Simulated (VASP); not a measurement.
Write the native input for VASP 6.6.1 that does the following.

| Quantity | Value |
| --- | --- |
| Task | single point |
| Functional | PBE |
| Potentials or basis | VASP PAW PBE potentials, release 64 (Se, W_sv) |
| Cutoff | 400 eV |
| k mesh | 12 × 12 × 1 |
| Occupations | gaussian, width 0.02 eV |
| Spin | no spin polarisation |
| Dipole correction | yes |
| Further INCAR settings | ALGO = Normal; EDIFF = 1e-06; NBANDS = 20; NELMDL = -8 |

The structure of WSe2 lies in POSCAR:

```
WSe2
1.0
    3.3201999820      0.0000000000      0.0000000000
   -1.6600999910      2.8753775300      0.0000000000
    0.0000000000      0.0000000000     19.3564532180
Se W
2 1
Direct
    0.3333333333      0.6666666667      0.4132988575
    0.3333333333      0.6666666667      0.5867011425
    0.6666666667      0.3333333333      0.5000000000
```

These files were run (other wordings do the same):

INCAR

```
  ALGO = Normal
  DIPOL = 0.5 0.5 0.500
  EDIFF = 1E-6
  ENCUT = 400
  GGA = PE
  GGA_COMPAT = F
  IDIPOL = 3
  ISIF = 2
  ISMEAR = 0
  LASPH = T
  LCHARG = F
  LDIPOL = T
  LREAL = F
  LWAVE = F
  NBANDS = 20
  NELM = 120
  NELMDL = -8
  PREC = Accurate
  SIGMA = 0.02
```

KPOINTS

```
k-points
0
Gamma
  12 12 1
```

Potentials or basis: VASP PAW PBE potentials, release 64 (Se, W_sv).

Command:

```bash
$ cat potpaw_PBE.64/Se/POTCAR potpaw_PBE.64/W_sv/POTCAR > POTCAR
$ mpirun -np 1 vasp_std > vasp.out
```

It gave:

The largest force is 0.046 eV/Å and the band gap on the k mesh is 1.55 eV.

Caveat: spin-orbit coupling is left out, which moves the levels of the heavy elements.

It took 66 s on 1 thread of Intel Xeon 8481C (shared host), peak memory 0.26 GiB.
